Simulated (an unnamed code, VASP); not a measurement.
## Two plane-wave programs on Si2Mo

File INCAR:

```
ALGO     = Normal         # electronic algorithm
EDIFF    = 1E-6           # SCF threshold, eV
ENCUT    = 520            # plane-wave cutoff, eV
GGA      = PE             # functional
ISIF     = 2              # what is computed and relaxed
ISMEAR   = 1              # smearing method
LASPH    = True           # aspherical terms in the spheres
LCHARG   = False          # write CHGCAR
LREAL    = False          # projectors in reciprocal space
LWAVE    = False          # write WAVECAR
NBANDS   = 56             # bands
NELM     = 60             # most SCF steps
PREC     = Accurate       # precision mode
SIGMA    = 0.1            # smearing width, eV
```

The input KPOINTS:

```
k-points
0
Gamma
  7 7 5
```

Contents of POSCAR:

```
Si2Mo
1.0
    3.2169367621      3.2169367621      0.0000000000
   -3.2169367621      3.2169367621      0.0000000000
    0.0000000000      0.0000000000      7.8733419947
Si Mo
8 4
Direct
    0.0000000000      0.0000000000      0.6649262814
    0.0000000000      0.5000000000      0.1649262814
    0.5000000000      0.0000000000      0.1649262814
    0.5000000000      0.5000000000      0.6649262814
    0.0000000000      0.0000000000      0.3350737186
    0.0000000000      0.5000000000      0.8350737186
    0.5000000000      0.0000000000      0.8350737186
    0.5000000000      0.5000000000      0.3350737186
    0.0000000000      0.0000000000      0.0000000000
    0.0000000000      0.5000000000      0.5000000000
    0.5000000000      0.0000000000      0.5000000000
    0.5000000000      0.5000000000      0.0000000000
```

Input for the unnamed code:

```yaml
crystal:
  lattice:
    - [3.2169367621, 3.2169367621, 0.0]
    - [-3.2169367621, 3.2169367621, 0.0]
    - [0.0, 0.0, 7.8733419947]
  atoms:
    - { symbol: Si, position: [0.0, 0.0, 0.6649262814] }
    - { symbol: Si, position: [0.0, 0.5, 0.1649262814] }
    - { symbol: Si, position: [0.5, 0.0, 0.1649262814] }
    - { symbol: Si, position: [0.5, 0.5, 0.6649262814] }
    - { symbol: Si, position: [0.0, 0.0, 0.3350737186] }
    - { symbol: Si, position: [0.0, 0.5, 0.8350737186] }
    - { symbol: Si, position: [0.5, 0.0, 0.8350737186] }
    - { symbol: Si, position: [0.5, 0.5, 0.3350737186] }
    - { symbol: Mo, position: [0.0, 0.0, 0.0] }
    - { symbol: Mo, position: [0.0, 0.5, 0.5] }
    - { symbol: Mo, position: [0.5, 0.0, 0.5] }
    - { symbol: Mo, position: [0.5, 0.5, 0.0] }
basis:
  ecutwfc: 420
  xc_grid: 2
hamiltonian:
  xc: pbe
  pseudopotentials: { kind: paw, paw: { folder: soft_1 } }
kpoints:
  mp_grid: { grid: [7, 7, 5] }
scf:
  occupations: { method: methfessel_paxton, width: 0.1 }
  max_iter: 120
output:
  forces: true
  stress: true
```

Alike in both runs: task single point; functional PBE; k mesh 7 × 7 × 5; occupations methfessel-paxton of order 1, width 0.1 eV; no spin polarisation.

|  | VASP | unnamed code |
| --- | --- | --- |
| version | VASP 6.6.1 | unnamed code |
| potentials or method | VASP PAW PBE potentials, release 64 (Si, Mo_sv) | plane-wave PAW DFT |
| plane-wave cutoff (eV) | 520 | 420 |
| valence electrons in the cell | 88 | 88 |

VASP gave:

```
pressure (GPa)                                                : 0.1
traceless stress, the component that is largest in VASP (GPa) : -0.15
rms of the force components (eV/Å)                            : 0.010
```

Problem. What did the unnamed code give for the same quantities?

Solution. Pressure (GPa): 0.0; traceless stress, the component that is largest in VASP (GPa): -0.13; rms of the force components (eV/Å): 0.012.

Atom by atom the forces differ by 0.002 eV/Å (rms over components).

Cost of the runs:

|  | unnamed code | VASP |
| --- | --- | --- |
| wall time | 2.6 s | not given |
| run on | 8 threads | 1 core |
| processor | Arm Neoverse V1 | Intel Xeon Platinum 8488C (Sapphire Rapids) |
| launch command | `dft run input.yaml --threads 8 --pin off --max-ram 19783MiB --backend cpu --events-out ev --progress --plain --runs-dir out` | `mpirun -np 1 vasp_std > vasp.out` |

Each run was timed once on a host shared with other jobs, which can slow it. A time includes anything else that the run computed. The unnamed code was a development build. These times show the scale of the cost.
